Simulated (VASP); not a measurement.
CaAl15N15 (a cell with a defect): electric field gradients with PBE

CaAl15N15 (a cell with a defect):

```
Al Ca N
1.0
     6.25951    0.00000    0.00000
    -3.12976    5.42090    0.00000
     0.00000    0.00000   10.03481
Al Ca N
15 1 15
Direct
  0.34284 0.15670 0.26055
  0.33329 0.16772 0.75504
  0.16803 0.33152 0.00057
  0.33711 0.66688 0.24909
  0.16609 0.83945 0.49080
  0.33088 0.66795 0.75214
  0.16517 0.83200 0.00138
  0.83328 0.16281 0.24911
  0.66111 0.33391 0.49099
  0.83218 0.16933 0.75220
  0.66760 0.33429 0.00135
  0.83333 0.66564 0.25303
  0.66050 0.83965 0.49697
  0.83206 0.66914 0.74544
  0.66695 0.83232 0.99977
  0.18776 0.31276 0.49378
  0.17418 0.32661 0.19388
  0.33458 0.16504 0.94344
  0.16686 0.33313 0.71310
  0.34188 0.69891 0.43144
  0.16562 0.82568 0.18810
  0.33248 0.66971 0.94339
  0.16876 0.83760 0.68763
  0.80145 0.15812 0.43145
  0.67357 0.33322 0.18804
  0.82954 0.16647 0.94325
  0.66416 0.33299 0.68766
  0.82736 0.67223 0.44154
  0.67088 0.82901 0.18674
  0.83222 0.66746 0.93686
  0.66496 0.83509 0.69091
```

```
Program                : VASP 6.6.1
Task                   : electric field gradients
Functional             : PBE
Potentials or basis    : VASP PAW PBE potentials, release 64 (Al, Ca_sv, N)
Cutoff                 : 520 eV
k mesh                 : 1 × 1 × 1, shifted
Occupations            : gaussian, width 0.01 eV
Spin                   : collinear spin
Fixed moment           : 1 μB
Dipole correction      : no
Charge                 : -1
Further INCAR settings : LREAL = Auto; ALGO = Normal; EDIFF = 1e-08; NBANDS = 90; NELECT = 131.0
```

```yaml
Largest_force: 0.372 eV/Å
Net_moment: 1.00 μB per cell
Site_moments: Al +0.01, -0.00, +0.00, +0.07 (each value once); Ca +0.09; N +0.00, -0.00, +0.01, +0.07 (each value once) μB
Largest_electric_field_gradient_by_atom: Al -9.8, +9.5, +7.4, -12.2, -26.1, -11.5, +5.3, -12.3, -26.0, -11.3, +7.3, +16.2, +6.0, -3.7 (each value once); Ca +20.5; N +12.3, -14.6, -34.1, -26.5, -11.2, -14.2, +9.0, +8.8, +5.0, -11.7, -8.4, -6.8 (each value once) V/Å²
Valence_electrons_inside_the_program's_atomic_spheres: Al 0.78, 0.83, 0.79, 0.82, 0.81 (each value once); Ca 8.48; N 3.81, 3.86, 3.88, 3.85, 3.82, 3.84 (each value once)
```

Forces in eV/Å, atoms in the order of the input:
```
Al  -0.017 -0.014 -0.001
Al   0.169 -0.082  0.039
Al  -0.106  0.056 -0.010
Al   0.165 -0.080  0.022
Al   0.018  0.004  0.067
Al   0.098 -0.055  0.023
Al  -0.114  0.080  0.021
Al   0.179 -0.109  0.021
Al  -0.007 -0.012  0.080
Al   0.099 -0.065  0.005
Al  -0.119  0.059  0.008
Al   0.068 -0.025 -0.071
Al  -0.219  0.118  0.006
Al   0.140 -0.079  0.038
Al  -0.105  0.061  0.034
Ca  -0.294  0.167 -0.154
N   -0.187  0.061  0.062
N    0.185 -0.100  0.050
N   -0.192  0.131  0.020
N    0.254 -0.103  0.003
N   -0.102  0.121 -0.034
N    0.208 -0.090 -0.073
N   -0.194  0.062  0.058
N    0.218 -0.161  0.000
N   -0.157  0.068 -0.020
N    0.186 -0.088 -0.038
N   -0.183  0.059  0.081
N    0.160 -0.081 -0.039
N   -0.164  0.091 -0.058
N    0.174 -0.105 -0.019
N   -0.161  0.111 -0.123
```

Electric field gradients, principal values (V/Å²):
```csv
atom,least,middle,greatest (by size)
1 Al,1.706,8.126,-9.832
2 Al,-0.323,-9.211,9.534
3 Al,-0.519,-6.923,7.443
4 Al,3.711,8.505,-12.216
5 Al,8.757,17.300,-26.056
6 Al,5.132,6.359,-11.490
7 Al,-0.599,-4.731,5.330
8 Al,3.632,8.633,-12.264
9 Al,8.745,17.291,-26.036
10 Al,5.009,6.242,-11.251
11 Al,-0.538,-4.790,5.328
12 Al,-0.893,-6.436,7.329
13 Al,-7.117,-9.041,16.158
14 Al,-0.138,-5.837,5.976
15 Al,1.071,2.632,-3.703
16 Ca,-6.235,-14.307,20.542
17 N,-3.354,-8.973,12.327
18 N,5.430,9.123,-14.553
19 N,16.076,18.075,-34.150
20 N,10.276,16.180,-26.456
21 N,1.445,9.761,-11.206
22 N,5.963,8.196,-14.159
23 N,-1.575,-7.418,8.993
24 N,10.391,16.109,-26.500
25 N,1.565,9.642,-11.208
26 N,5.851,8.391,-14.242
27 N,-1.627,-7.174,8.801
28 N,-0.417,-4.567,4.984
29 N,4.962,6.758,-11.720
30 N,2.950,5.411,-8.362
31 N,2.119,4.656,-6.775
```

It took 12 min on 1 thread of Intel(R) Xeon(R) 6975P-C (Granite Rapids), on a shared host, peak memory 0.7 GiB.

Caveat: the k points lie up to 0.58 Å⁻¹ apart; the cell carries a net charge on a neutralising background, which shifts energy and pressure; without QUAD_EFG the Cq values of the log hold for a quadrupole moment of 1 mb, not for the nuclei; the total moment is fixed, so each spin has its own Fermi level and the state may be an excited one.
